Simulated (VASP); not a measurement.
Write the native input for VASP 6.6.1 that does the following.

```yaml
Task: relaxation of cell and atoms
Functional: PBE
Potentials_or_basis: VASP PAW PBE potentials, release 64 (Br)
Cutoff: 600 eV
k_mesh: 3 × 3 × 3
Occupations: gaussian, width 0.1 eV
Spin: no spin polarisation
Dipole_correction: no
Further_INCAR_settings: ALGO = Normal; EDIFF = 1e-06; IBRION = 2; EDIFFG = -0.04; NSW = 90; ISIF = 3
```

The structure of Br lies in POSCAR:

```
Br
1.0
    3.2038498000      1.8497435400      3.9669603300
   -3.2038498000      1.8497435400      3.9669603300
    0.0000000000     -3.6994870900      3.9669603300
Br
4
Direct
    0.1847729300      0.1847729300      0.1847729300
    0.8152270700      0.8152270700      0.8152270700
    0.5000000000      0.5000000000      0.5000000000
    0.0000000000      0.0000000000      0.0000000000
```

The cell was generated, and may not be a known phase.

These files were run (other wordings do the same):

INCAR

```
SYSTEM = Br
ALGO     = Normal         ! electronic algorithm
EDIFF    = 1E-6           ! SCF threshold, eV
EDIFFG   = -0.04          ! ionic threshold
ENCUT    = 600            ! plane-wave cutoff, eV
GGA      = PE             ! functional
IBRION   = 2              ! ionic algorithm
ISIF     = 3              ! what is computed and relaxed
ISMEAR   = 0              ! smearing method
LASPH    = .True.         ! aspherical terms in the spheres
LCHARG   = .False.        ! write CHGCAR
LREAL    = .False.        ! projectors in reciprocal space
LWAVE    = .False.        ! write WAVECAR
NELM     = 80             ! most SCF steps
NSW      = 90             ! ionic steps
PREC     = Accurate       ! precision mode
SIGMA    = 0.1            ! smearing width, eV
```

KPOINTS

```
k-points
0
Gamma
  3 3 3
  0 0 0
```

Potentials or basis: VASP PAW PBE potentials, release 64 (Br).

Command:

```sh
$ cat potpaw_PBE.64/Br/POTCAR > POTCAR
$ mpirun -np 1 vasp_std > vasp.out
```

Results of the run:

```json
{"Relaxed volume": "37.41 Å³/atom", "Relaxed cell": "a = 6.270 Å, b = 6.270 Å, c = 6.270 Å, α = 53.95°, β = 53.95°, γ = 53.95°", "Space group after relaxing (to 0.1 Å)": "R-3m (No. 166)", "Energy gained by relaxing": "388.3 meV/atom", "Ionic steps": "29", "Pressure after relaxing": "0.1 GPa", "Largest force after relaxing": "0.037 eV/Å", "Band gap on the k mesh": "zero (bands 14 and 15 overlap by 0.73 eV)"}
```

Caveat: the k points lie up to 0.44 Å⁻¹ apart in the final cell, too coarse for converged energies and pressures of a metal; a cell axis changed by over 15 % at a fixed basis, so the end point is rough.

Wall time 17 min on 1 thread of Intel Xeon 8259CL (shared host), peak memory 0.32 GiB.
